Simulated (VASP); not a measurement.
# Zn27SeS26 (a cell with a defect) in VASP: single point with PBE

Aim: the single point of Zn27SeS26 (a cell with a defect) with PBE.

Program: VASP 6.6.1. These are calculated values, not measurements. Logs are shortened: lines on timing, memory, paths and dates and some standing lists are left out, and cuts for length are marked.

## (1) The cell of the first run

The cell holds a defect, 54 atoms: a = 11.486 Å, b = 11.486 Å, c = 11.486 Å, α = 60.00°, β = 60.00°, γ = 60.00°.

## (2) Single point, PBE

The input, INCAR:

```
PREC     = Accurate       # precision mode
ENCUT    = 520            # plane-wave cutoff, eV
EDIFF    = 1E-6           # SCF threshold, eV
ISMEAR   = -1             # smearing method
SIGMA    = 0.01           # smearing width, eV
LREAL    = Auto         
LASPH    = True           # aspherical terms in the spheres
NELM     = 100            # most SCF steps
ALGO     = Normal         # electronic algorithm
ISIF     = 2              # what is computed and relaxed
LWAVE    = False          # write WAVECAR
LCHARG   = False          # write CHGCAR
GGA      = PE             # functional
NBANDS   = 276            # bands
LUSENCCL = False
```

The input, KPOINTS:

```
Automatic mesh
0
Gamma
  3 3 3
```

The input, POSCAR:

```
Zn27SeS26
1.0
    0.0000000000      8.1217500000      8.1217500000
    8.1217500000      0.0000000000      8.1217500000
    8.1217500000      8.1217500000      0.0000000000
Zn Se S
27 1 26
Direct
   -0.0029514584     -0.0029514584     -0.0029514584
   -0.0029514584     -0.0029514584      0.3421877086
   -0.0001156293     -0.0001156293      0.6667822960
   -0.0029514584      0.3421877086     -0.0029514584
   -0.0002371229      0.3334931039      0.3334931039
   -0.0002371229      0.3334931039      0.6665842484
   -0.0001156293      0.6667822960     -0.0001156293
   -0.0002371229      0.6665842484      0.3334931039
   -0.0001156293      0.6667822960      0.6667822960
    0.3421877086     -0.0029514584     -0.0029514584
    0.3334931039     -0.0002371229      0.3334931039
    0.3334931039     -0.0002371229      0.6665842484
    0.3334931039      0.3334931039     -0.0002371229
    0.3333333333      0.3333333333      0.3333333333
    0.3334931039      0.3334931039      0.6665842484
    0.3334931039      0.6665842484     -0.0002371229
    0.3334931039      0.6665842484      0.3334931039
    0.3332402135      0.6666977066      0.6666977066
    0.6667822960     -0.0001156293     -0.0001156293
    0.6665842484     -0.0002371229      0.3334931039
    0.6667822960     -0.0001156293      0.6667822960
    0.6665842484      0.3334931039     -0.0002371229
    0.6665842484      0.3334931039      0.3334931039
    0.6666977066      0.3332402135      0.6666977066
    0.6667822960      0.6667822960     -0.0001156293
    0.6666977066      0.6666977066      0.3332402135
    0.6666977066      0.6666977066      0.6666977066
    0.0833333333      0.0833333333      0.0833333333
    0.0835826296      0.0835826296      0.4178898041
    0.0835826296      0.0835826296      0.7482782699
    0.0835826296      0.4178898041      0.0835826296
    0.0833828008      0.4166501775      0.4166501775
    0.0835826296      0.4178898041      0.7482782699
    0.0835826296      0.7482782699      0.0835826296
    0.0835826296      0.7482782699      0.4178898041
    0.0832779680      0.7500184551      0.7500184551
    0.4178898041      0.0835826296      0.0835826296
    0.4166501775      0.0833828008      0.4166501775
    0.4178898041      0.0835826296      0.7482782699
    0.4166501775      0.4166501775      0.0833828008
    0.4166501775      0.4166501775      0.4166501775
    0.4167373643      0.4167373643      0.7499293024
    0.4178898041      0.7482782699      0.0835826296
    0.4167373643      0.7499293024      0.4167373643
    0.4167373643      0.7499293024      0.7499293024
    0.7482782699      0.0835826296      0.0835826296
    0.7482782699      0.0835826296      0.4178898041
    0.7500184551      0.0832779680      0.7500184551
    0.7482782699      0.4178898041      0.0835826296
    0.7499293024      0.4167373643      0.4167373643
    0.7499293024      0.4167373643      0.7499293024
    0.7500184551      0.7500184551      0.0832779680
    0.7499293024      0.7499293024      0.4167373643
    0.7500184551      0.7500184551      0.7500184551
```

Potentials or basis: VASP PAW PBE potentials, release 64 (Zn, Se, S).

On the command line:

```bash
$ cat potpaw_PBE.64/Zn/POTCAR potpaw_PBE.64/Se/POTCAR potpaw_PBE.64/S/POTCAR > POTCAR
$ mpirun -np 1 vasp_std > vasp.out
```

OUTCAR:

```text
PREC = Accurate
   ENCUT = 520
   EDIFF = 1E-6
   ISMEAR = -1
   LREAL = Auto
   LASPH = True
   NELM = 100
   ISIF = 2
   GGA = PE

 ion  position               nearest neighbor table
   1  0.997  0.997  0.997-  30 2.33  34 2.33  46 2.33  28 2.43
   2  0.997  0.997  0.342-  29 2.33  35 2.33  47 2.33  28 2.43
   3  1.000  1.000  0.667-  30 2.33  29 2.33  36 2.34  48 2.34
   4  0.997  0.342  0.997-  31 2.33  33 2.33  49 2.33  28 2.43
   5  1.000  0.333  0.333-  50 2.34  31 2.34  29 2.34  32 2.34
   6  1.000  0.333  0.667-  51 2.34  33 2.34  30 2.34  32 2.34
[... 46 lines left out ...]
  53  0.750  0.750  0.417-   8 2.34  20 2.34  27 2.34  26 2.34
  54  0.750  0.750  0.750-   9 2.34  21 2.34  25 2.34  27 2.34

  LATTYP: Found a face centered cubic cell.
 ALAT       =    16.2435000000

  Lattice vectors:

 A1 = (   0.0000000000,   8.1217500000,   8.1217500000)
 A2 = (   8.1217500000,   0.0000000000,   8.1217500000)
 A3 = (   8.1217500000,   8.1217500000,   0.0000000000)

Analysis of symmetry for initial positions (statically):
=====================================================================
 Subroutine PRICEL returns:
 Original cell was already a primitive cell.

 Routine SETGRP: Setting up the symmetry group for a
 face centered cubic supercell.

 Subroutine GETGRP returns: Found 24 space group operations
 (whereof  6 operations were pure point group operations)
 out of a pool of 48 trial point group operations.

The static configuration has the point symmetry C_3v.
 The point group associated with its full space group is T_d .

Analysis of symmetry for dynamics (positions and initial velocities):
=====================================================================
 Subroutine PRICEL returns:
 Original cell was already a primitive cell.

 Routine SETGRP: Setting up the symmetry group for a
 face centered cubic supercell.

 Subroutine GETGRP returns: Found 24 space group operations
 (whereof  6 operations were pure point group operations)
 out of a pool of 48 trial point group operations.

The dynamic configuration has the point symmetry C_3v.
 The point group associated with its full space group is T_d .

 Subroutine INISYM returns: Found 24 space group operations
 (whereof  6 operations are pure point group operations),
 and found     1 'primitive' translations

----------------------------------------------------------------------------------------

                                     Primitive cell

  volume of cell :    1071.4671

  direct lattice vectors                    reciprocal lattice vectors
     0.000000000  8.121750000  8.121750000    -0.061563087  0.061563087  0.061563087
     8.121750000  0.000000000  8.121750000     0.061563087 -0.061563087  0.061563087
     8.121750000  8.121750000  0.000000000     0.061563087  0.061563087 -0.061563087

  length of vectors
    11.485889000 11.485889000 11.485889000     0.106630394  0.106630394  0.106630394

  position of ions in fractional coordinates (direct lattice)
     0.997048542  0.997048542  0.997048542
     0.997048542  0.997048542  0.342187709
     0.999884371  0.999884371  0.666782296
     0.997048542  0.342187709  0.997048542
     0.999762877  0.333493104  0.333493104
     0.999762877  0.333493104  0.666584248
[... 46 lines left out ...]
     0.749929302  0.749929302  0.416737364
     0.750018455  0.750018455  0.750018455

  ion indices of the primitive-cell ions
   primitive index   ion index
                 1           1
                 2           2
                 3           3
                 4           4
                 5           5
                 6           6
[... 46 lines left out ...]
                53          53
                54          54

----------------------------------------------------------------------------------------

 KPOINTS: Automatic mesh

Automatic generation of k-mesh.
 Grid dimensions read from file:
 generate k-points for:    3    3    3

 Generating k-lattice:

  Cartesian coordinates                     Fractional coordinates (reciprocal lattice)
    -0.020521029  0.020521029  0.020521029     0.333333333  0.000000000  0.000000000
     0.020521029 -0.020521029  0.020521029     0.000000000  0.333333333  0.000000000
     0.020521029  0.020521029 -0.020521029     0.000000000  0.000000000  0.333333333

  Length of vectors
     0.035543465  0.035543465  0.035543465

  Shift w.r.t. Gamma in fractional coordinates (k-lattice)
     0.000000000  0.000000000  0.000000000

 Subroutine IBZKPT returns following result:
 ===========================================

 Found      4 irreducible k-points:

 Following reciprocal coordinates:
            Coordinates               Weight
  0.000000  0.000000  0.000000      1.000000
  0.333333  0.000000  0.000000      8.000000
  0.333333  0.333333  0.000000      6.000000
 -0.333333  0.333333  0.000000     12.000000
   k-points           NKPTS =      4   k-points in BZ     NKDIM =      4   number of bands    NBANDS=    276
   number of dos      NEDOS =    301   number of ions     NIONS =     54
   total plane-waves  NPLWV = 729000
   dimension x,y,z NGX =    90 NGY =   90 NGZ =   90
   dimension x,y,z NGXF=   180 NGYF=  180 NGZF=  180
   ions per type =              27   1  26
   NGX,Y,Z   is equivalent  to a cutoff of  13.03, 13.03, 13.03 a.u.
   NGXF,Y,Z  is equivalent  to a cutoff of  26.05, 26.05, 26.05 a.u.
 SYSTEM =  unknown system
   PREC   = accura    normal or accurate (medium, high low for compatibility)
   ISTART =      0    job   : 0-new  1-cont  2-samecut
   ICHARG =      2    charge: 1-file 2-atom 10-const
   ISPIN  =      1    spin polarized calculation?
   LNONCOLLINEAR =      F non collinear calculations
   LSORBIT =      F    spin-orbit coupling
   LASPH  =      T    aspherical Exc in radial PAW
   ENCUT  =  520.0 eV  38.22 Ry    6.18 a.u.  21.36 21.36 21.36*2*pi/ulx,y,z
   NELM   =    100;   NELMIN=  2; NELMDL= -5     # of ELM steps
   EDIFF  = 0.1E-05   stopping-criterion for ELM
   LREAL  =      T    real-space projection
   EDIFFG = 0.1E-04   stopping-criterion for IOM
   NSW    =      0    number of steps for IOM
   IBRION =     -1    ionic relax: 0-MD 1-quasi-New 2-CG
   NFREE  =      0    steps in history (QN), initial steepest desc. (CG)
   ISIF   =      2    stress and relaxation
   ISYM   =      2    0-nonsym 1-usesym 2-fastsym
   POTIM  = 0.5000    time-step for ionic-motion
   TEBEG  =    0.0;   TEEND  =   0.0 temperature during run
   PSTRESS=    0.0 pullay stress
   NELECT =     486.0000    total number of electrons
   NUPDOWN=      -1.0000    fix difference up-down
   EMIN   =  10.00;   EMAX   =-10.00  energy-range for DOS
   EFERMI =   0.00;   METHOD = LEGACY
   ISMEAR =    -1;   SIGMA  =   0.01  broadening in eV -4-tet -1-fermi 0-gaus
   EFERMI_NEDOS =   21; number of points for ismear=-14 and -15
   IALGO  =     38    algorithm
   IMIX   =      4    mixing-type and parameters
     AMIX     =   0.40;   BMIX     =  1.00
     AMIX_MAG =   1.60;   BMIX_MAG =  1.00
  volume/ion in A,a.u.               =      19.84       133.90
  Fermi-wavevector in a.u.,A,eV,Ry     =   1.257846  2.376983 21.526802  1.582175
  Thomas-Fermi vector in A             =   2.391484
   LORBIT       =      0    0 simple, 1 ext, 2 COOP (PROOUT), +10 PAW based schemes
   GGA     = PE    functional components
   LHFCALC =     F    Hartree Fock is set to
   AEXX    =    0.0000 exact exchange contribution
   IVDW    =     0    specifies the selected vdW correction
   LEPSILON=     F    determine dielectric tensor
   LRPA    =     F    only Hartree local field effects (RPA)
 non-spin polarized calculation
  energy-cutoff  :      520.00
  volume of cell :     1071.47
 maximum number of plane-waves:     28882
 NGX is ok and might be reduce to    90

 number of electron     486.0000300 magnetization

 Free energy of the ion-electron system (eV)
  ---------------------------------------------------
  ext. energy  EPLUGINS =         0.00000000
  ---------------------------------------------------
  free energy    TOTEN  =      -184.00115833 eV

  energy without entropy =     -184.00115833  energy(sigma->0) =     -184.00115833

 E-fermi :   2.3779     XC(G=0):  -9.6167

 val. band max:        2.0962034315   @ k =   0.0000   0.0000   0.0000
 cond. band min:       4.1590705633   @ k =   0.0000   0.0000   0.0000
 fundamental gap:      2.0628671317
 Fermi energy:         2.3779228909

 k-point     1 :       0.0000    0.0000    0.0000
  band No.  band energies     occupation
      1     -11.0593      2.00000
      2     -10.4103      2.00000
      3     -10.4103      2.00000
      4     -10.4103      2.00000
      5     -10.4022      2.00000
      6     -10.4022      2.00000
[... 247 lines left out ...]
    254       5.9905      0.00000
    255       5.9905      0.00000

 k-point     2 :       0.3333    0.0000    0.0000
  band No.  band energies     occupation
      1     -10.9670      2.00000
      2     -10.7181      2.00000
      3     -10.4469      2.00000
      4     -10.4469      2.00000
      5     -10.4358      2.00000
      6     -10.3635      2.00000
[... 247 lines left out ...]
    254       6.0653      0.00000
    255       6.1165      0.00000

 k-point     3 :       0.3333    0.3333    0.0000
  band No.  band energies     occupation
      1     -10.9363      2.00000
      2     -10.6045      2.00000
      3     -10.5521      2.00000
      4     -10.5521      2.00000
      5     -10.5505      2.00000
      6     -10.5377      2.00000
[... 247 lines left out ...]
    254       6.1887      0.00000
    255       6.4132      0.00000

 k-point     4 :      -0.3333    0.3333    0.0000
  band No.  band energies     occupation
      1     -10.8223      2.00000
      2     -10.7421      2.00000
      3     -10.7359      2.00000
      4     -10.5208      2.00000
      5     -10.5129      2.00000
      6     -10.2921      2.00000
[... 247 lines left out ...]
    254       6.5311      0.00000
    255       6.5546      0.00000
 [bands above 255 left out]

------------------------ aborting loop because EDIFF is reached ----------------------------------------

  FORCE on cell =-STRESS in cart. coord.  units (eV):
  Direction    XX          YY          ZZ          XY          YZ          ZX
  --------------------------------------------------------------------------------------
  -------------------------------------------------------------------------------------
  Total       11.6312700     11.6312700     11.6312700     -0.0000000     -0.0000000      0.0000000
  in kB       17.3923742     17.3923742     17.3923742     -0.0000000     -0.0000000      0.0000000
  external PRESSURE =      17.3923742 kB  Pullay stress =       0.0000000 kB

 VOLUME and BASIS-vectors are now :
 -----------------------------------------------------------------------------
  energy-cutoff  :      520.00
  volume of cell :     1071.47
      direct lattice vectors                 reciprocal lattice vectors
     0.000000000  8.121750000  8.121750000    -0.061563087  0.061563087  0.061563087
     8.121750000  0.000000000  8.121750000     0.061563087 -0.061563087  0.061563087
     8.121750000  8.121750000  0.000000000     0.061563087  0.061563087 -0.061563087

 POSITION                                       TOTAL-FORCE (eV/Angst)
 -----------------------------------------------------------------------------------
     16.19556     16.19556     16.19556        -0.008168     -0.008168     -0.008168
     10.87694     10.87694     16.19556         0.008168      0.008168     -0.008168
     13.53625     13.53625     16.24162         0.000000     -0.000000      0.000825
     10.87694     16.19556     10.87694         0.008168     -0.008168      0.008168
      5.41710     10.82837     10.82837         0.001284      0.000392      0.000392
      8.12238     13.53365     10.82837        -0.000392     -0.001284      0.000392
[... 46 lines left out ...]
      9.47538      9.47538     12.18148         0.000000     -0.000000      0.003368
     12.18292     12.18292     12.18292         0.001126      0.001126      0.001126
 -----------------------------------------------------------------------------------
    total drift:                               -0.000003     -0.000003     -0.000004

  FREE ENERGIE OF THE ION-ELECTRON SYSTEM (eV)
  ---------------------------------------------------
  free  energy   TOTEN  =      -184.0011583281 eV

  energy  without entropy=     -184.0011583281  energy(sigma->0) =     -184.00115833
```

Wall time 7.2 min (1 × NVIDIA H100 80GB with 1 thread of AMD EPYC 7R13 (Zen 3), shared host); peak memory 2.4 GiB.

What came out:

| Item | Value |
| --- | --- |
| Free energy | -184.0012 eV |
| Pressure | 1.7 GPa |
| Largest force | 0.014 eV/Å |
| Band gap on the k mesh | 2.06 eV |

Forces on the atoms (eV/Å):
```
Zn  -0.008 -0.008 -0.008
Zn   0.008  0.008 -0.008
Zn   0.000  0.000  0.001
Zn   0.008 -0.008  0.008
Zn   0.001  0.000  0.000
Zn   0.000 -0.001  0.000
Zn   0.000  0.001  0.000
Zn   0.000  0.000 -0.001
Zn  -0.001  0.000  0.000
Zn  -0.008  0.008  0.008
Zn   0.000  0.001  0.000
Zn  -0.001  0.000  0.000
Zn   0.000  0.000  0.001
Zn   0.000  0.000  0.000
Zn   0.000  0.000  0.001
Zn  -0.001  0.000  0.000
Zn   0.000  0.001  0.000
Zn   0.001 -0.001 -0.001
Zn   0.001  0.000  0.000
Zn   0.000  0.000 -0.001
Zn   0.000 -0.001  0.000
Zn   0.000 -0.001  0.000
Zn   0.001  0.000  0.000
Zn  -0.001  0.001 -0.001
Zn   0.000  0.000 -0.001
Zn  -0.001 -0.001  0.001
Zn   0.001  0.001  0.001
Se   0.000  0.000  0.000
S   -0.003 -0.003 -0.002
S    0.003  0.003 -0.002
S   -0.003 -0.002 -0.003
S    0.001 -0.001 -0.001
S    0.002  0.003 -0.003
S    0.003 -0.002  0.003
S    0.002 -0.003  0.003
S    0.001 -0.001 -0.001
S   -0.002 -0.003 -0.003
S   -0.001  0.001 -0.001
S    0.003  0.002 -0.003
S   -0.001 -0.001  0.001
S    0.001  0.001  0.001
S    0.000  0.000 -0.003
S    0.003 -0.003  0.002
S    0.000 -0.003  0.000
S    0.003  0.000  0.000
S   -0.002  0.003  0.003
S   -0.003  0.002  0.003
S   -0.001  0.001 -0.001
S   -0.003  0.003  0.002
S   -0.003  0.000  0.000
S    0.000  0.003  0.000
S   -0.001 -0.001  0.001
S    0.000  0.000  0.003
S    0.001  0.001  0.001
```
